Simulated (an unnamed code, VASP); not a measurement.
Two plane-wave programs on TlCu3

```
Tl Cu
1.0
     5.81650    0.00000    0.00000
    -2.90825    5.03724    0.00000
     0.00000    0.00000    4.66864
Tl Cu
2 6
Direct
  0.33333 0.66667 0.25000
  0.66667 0.33333 0.75000
  0.83300 0.66600 0.25000
  0.16700 0.83300 0.75000
  0.33400 0.16700 0.25000
  0.16700 0.33400 0.75000
  0.83300 0.16700 0.25000
  0.66600 0.83300 0.75000
```

Alike in both runs: task relaxation of cell and atoms; functional PBE; k mesh 3 × 3 × 4; occupations gaussian, width 0.1 eV; no spin polarisation.

```csv
,VASP,unnamed code
version,VASP 6.6.1,unnamed code
potentials or method,"VASP PAW PBE potentials, release 64 (Tl_d, Cu)","scalar-relativistic, plane waves, PAW"
plane-wave cutoff (eV),600,420
valence electrons in the cell,92,140
```

The unnamed code gave:

```
gap on the k mesh at the Fermi level, each at its own relaxed structure (eV)  : none
relaxed volume (Å³/atom)                                                      : 15.14
relaxed length of the cell vector where the two differ most in proportion (Å) : 4.364
```

Problem. Estimate VASP's values.

Solution. gap on the k mesh at the Fermi level, each at its own relaxed structure (eV): none; relaxed volume (Å³/atom): 15.13; relaxed length of the cell vector where the two differ most in proportion (Å): 4.374.

A gap of «none» marks a metal or a gap that the smearing closes. VASP's potentials hold 92 valence electrons a cell and the unnamed code's 140, so a difference there can come from the potentials and not from the codes.

The k mesh is coarse, so the values compare programs but aren't converged. Neither program's run includes spin-orbit coupling.

Cost of the runs:

- unnamed code: 76 s of wall time on 1 thread of an Arm Neoverse N1, started by `dft run input.yaml --threads 1 --pin off --max-ram 2560MiB --backend cpu --events-out ev --progress --plain --runs-dir out`.

Each run was timed once on a shared host, so it is rough. The unnamed code's time covers its whole relaxation, of 6 steps. The unnamed code was a development build.
